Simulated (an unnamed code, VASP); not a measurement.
# One calculation of ScCdC4N4, two programs

INCAR

```
SYSTEM = ScCdC4N4
ALGO = Normal
EDIFF = 1E-6
ENCUT = 520
GGA = PE
ISIF = 2
ISMEAR = 0
ISPIN = 2
LASPH = .True.
LCHARG = .False.
LMAXMIX = 4
LORBIT = 11
LREAL = .False.
LWAVE = .False.
MAGMOM = 0 0 1 1 1 1 1 1 1 1
NBANDS = 44
NELM = 150
PREC = Accurate
SIGMA = 0.1
```

KPOINTS

```
k-points
0
Gamma
  4 4 4
  0 0 0
```

The input POSCAR:

```
ScCdC4N4
1.0
    6.4906573615      0.0000000000      0.0000000000
    0.0000000000      6.4906573615      0.0000000000
    0.0000000000      0.0000000000      6.4906573615
Sc Cd C N
1 1 4 4
Direct
    0.0000000000      0.0000000000      0.0000000000
    0.5000000000      0.5000000000      0.5000000000
    0.2016684217      0.2016684217      0.2016684217
    0.2016684217      0.7983315783      0.7983315783
    0.7983315783      0.2016684217      0.7983315783
    0.7983315783      0.7983315783      0.2016684217
    0.3057832559      0.3057832559      0.3057832559
    0.3057832559      0.6942167441      0.6942167441
    0.6942167441      0.3057832559      0.6942167441
    0.6942167441      0.6942167441      0.3057832559
```

Input for the unnamed code:

```yaml
crystal:
  lattice:
    - [6.4906573615, 0.0, 0.0]
    - [0.0, 6.4906573615, 0.0]
    - [0.0, 0.0, 6.4906573615]
  atoms:
    - { symbol: Sc, position: [0.0, 0.0, 0.0] }
    - { symbol: Cd, position: [0.5, 0.5, 0.5] }
    - { symbol: C, position: [0.2016684217, 0.2016684217, 0.2016684217], spin: 1.0 }
    - { symbol: C, position: [0.2016684217, 0.7983315783, 0.7983315783], spin: 1.0 }
    - { symbol: C, position: [0.7983315783, 0.2016684217, 0.7983315783], spin: 1.0 }
    - { symbol: C, position: [0.7983315783, 0.7983315783, 0.2016684217], spin: 1.0 }
    - { symbol: "N", position: [0.3057832559, 0.3057832559, 0.3057832559], spin: 1.0 }
    - { symbol: "N", position: [0.3057832559, 0.6942167441, 0.6942167441], spin: 1.0 }
    - { symbol: "N", position: [0.6942167441, 0.3057832559, 0.6942167441], spin: 1.0 }
    - { symbol: "N", position: [0.6942167441, 0.6942167441, 0.3057832559], spin: 1.0 }
basis:
  ecutwfc: 420
kpoints:
  mp_grid: { grid: [4, 4, 4] }
hamiltonian:
  xc: pbe
scf:
  occupations: { method: gaussian, width: 0.1 }
  lower_state_search: "off"
output:
  forces: true
  stress: true
  eigenvalues: true
  populations: true
magnetization:
  spin_polarized: true
```

Alike in both runs: task single point; functional PBE; k mesh 4 × 4 × 4; occupations gaussian, width 0.1 eV; collinear spin.

```csv
,VASP,unnamed code
version,VASP 6.6.1,unnamed code
potentials or method,"VASP PAW PBE potentials, release 64 (Sc_sv, Cd, C, N)","scalar-relativistic, plane waves, PAW"
plane-wave cutoff (eV),520,420
valence electrons in the cell,59,67
```

```tsv
	VASP	unnamed code	unnamed code less VASP
gap on the k mesh at the Fermi level (eV)	none	none	-
pressure (GPa)	0.6	0.2	-0.43
rms of the force components (eV/Å)	0.133	0.046	-0.0879
net moment per atom (μB)	0.10	0.10	0.000
size of the moment on the site where the two differ most (μB)	0.55	0.40	-0.143
```

Site moments also hang on the region over which each program counts them. Atom by atom the forces differ by 0.176 eV/Å (rms over components). A gap of «none» marks a metal or a gap that the smearing closes. One of these differences is far larger than is usual between the two programs; its cause wasn't traced. VASP's potentials hold 59 valence electrons a cell and the unnamed code's 67, so a difference there can come from the potentials and not from the codes.

Noted on VASP's run: the standard files for N, O and F lose accuracy on very short bonds.

How long it took:

- unnamed code: 18 s of wall time on 1 thread of an Intel Xeon 6975P-C (Granite Rapids), started by `dft run input.yaml --threads 1 --pin off --max-ram 2560MiB --backend cpu --events-out ev --progress --plain --runs-dir out`.

Each time is that of a single run on a host shared with other jobs, which can slow it. A run may also have computed things that aren't shown. The unnamed code was a development build. These times show the scale of the cost.
